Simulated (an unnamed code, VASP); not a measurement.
# SiO2 in VASP and in the unnamed code

```
CELL_PARAMETERS angstrom
4.18541 0.00000 0.00000
0.00000 4.18541 0.00000
0.00000 0.00000 2.66874
ATOMIC_POSITIONS crystal
Si 0.50000 0.50000 0.43443
Si 0.00000 0.00000 0.93443
O 0.69389 0.69389 0.00000
O 0.19389 0.80611 0.50000
O 0.30611 0.30611 0.00000
O 0.80611 0.19389 0.50000
```

Change from the starting cell: all Si atoms moved +0.175 Å, as atom 1 towards its neighbour atom 1 (Si) at 2.669 Å.

Alike in both runs: task single point; functional r2SCAN; k mesh 6 × 6 × 8; occupations gaussian, width 0.05 eV; no spin polarisation.

|  | VASP | unnamed code |
| --- | --- | --- |
| version | VASP 6.6.1 | unnamed code |
| potentials or method | VASP PAW PBE potentials, release 64 (Si, O) | scalar-relativistic, plane waves, PAW |
| plane-wave cutoff (eV) | 520 | 500 |
| valence electrons in the cell | 32 | 32 |

The unnamed code gave:

| Item | Value |
| --- | --- |
| gap on the k mesh at the Fermi level (eV) | 6.30 |
| least direct gap on the mesh (eV) | 6.30 |
| pressure (GPa) | 8.5 |
| traceless stress, the component that is largest in VASP (GPa) | 3.13 |
| rms of the force components (eV/Å) | 1.818 |

**Question.** Which values does VASP return?

**Answer.** gap on the k mesh at the Fermi level (eV): 6.29; least direct gap on the mesh (eV): 6.29; pressure (GPa): 9.1; traceless stress, the component that is largest in VASP (GPa): 3.78; rms of the force components (eV/Å): 1.859.

VASP's potentials were made for PBE, not for r2SCAN. Atom by atom the forces differ by 0.043 eV/Å (rms over components).

Run times:

- unnamed code: 5.4 s of wall time on 1 thread of an Intel Xeon 6975P-C (Granite Rapids), started by `dft run input.yaml --threads 1 --pin off --max-ram 2560MiB --backend cpu --events-out ev --progress --plain --runs-dir out`.

Each run was timed once on a host shared with other jobs, which can slow it. A run may also have computed things that aren't shown. The unnamed code was a development build.
